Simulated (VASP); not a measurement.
A run of VASP 6.6.1:

INCAR

```
  PREC = Accurate
  ENCUT = 520
  EDIFF = 1E-6
  ISMEAR = -1
  SIGMA = 0.1
  LREAL = F
  LASPH = T
  NELM = 80
  ALGO = Normal
  ISIF = 2
  LWAVE = F
  LCHARG = F
  GGA = PS
  NBANDS = 18
```

KPOINTS

```
Automatic mesh
0
Gamma
  15 15 15
```

The input POSCAR:

```
Si2Mo
1.0
   -1.6000000000      1.6000000000      3.9305000000
    1.6000000000     -1.6000000000      3.9305000000
    1.6000000000      1.6000000000     -3.9305000000
Si Mo
2 1
Direct
    0.3330000000      0.3330000000      0.0000000000
    0.6670000000      0.6670000000      0.0000000000
    0.0000000000      0.0000000000      0.0000000000
```

Potentials or basis: VASP PAW PBE potentials, release 64 (Si, Mo_sv).

Run with:

```bash
$ cat potpaw_PBE.64/Si/POTCAR potpaw_PBE.64/Mo_sv/POTCAR > POTCAR
$ mpirun -np 1 vasp_std > vasp.out
```

Hardware: 1 thread of AMD EPYC 9R45 96-Core Processor (Zen 5), with other jobs on the host.

Task: Estimate the wall time of this run.

Result: It took 2.6 min on 1 thread of AMD EPYC 9R45 96-Core Processor (Zen 5) (shared host), peak memory 0.32 GiB. Counts: scf iterations 13, k points 288.
